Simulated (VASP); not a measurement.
Here is a VASP 6.6.1 calculation.

File INCAR:

```
SYSTEM = Se
  PREC = Accurate
  ENCUT = 520
  EDIFF = 1E-6
  ISMEAR = -1
  SIGMA = 0.06122561905347299
  LREAL = .False.
  LASPH = .True.
  NELM = 100
  ALGO = Normal
  ISIF = 2
  LWAVE = .False.
  LCHARG = .False.
  GGA = PE
  NBANDS = 13
```

File KPOINTS:

```
regular mesh
0
Gamma
  15 15 15
  0 0 0
```

The input POSCAR:

```
Se
1.0
    0.0000000000      3.1874341901      3.1874341901
    3.1874341901      0.0000000000      3.1874341901
    3.1874341901      3.1874341901      0.0000000000
Se
2
Direct
    0.0000000000      0.0000000000      0.0000000000
    0.2500000000      0.2500000000      0.2500000000
```

Potentials or basis: VASP PAW PBE potentials, release 64 (Se).

Run with:

```bash
$ cat potpaw_PBE.64/Se/POTCAR > POTCAR
$ mpirun -np 1 vasp_std > vasp.out
```

(1) Predict the band gap on the k mesh.

(2) Estimate the pressure.

Results:

(1) zero (bands 6 and 7 overlap by 1.02 eV).

(2) -0.7 GPa.

The PBE single point behind this (2 atoms in its input) needed 40 s (wall time) on one MPI rank of Intel Xeon 6975P-C (Granite Rapids). The host was shared, so the time is rough.
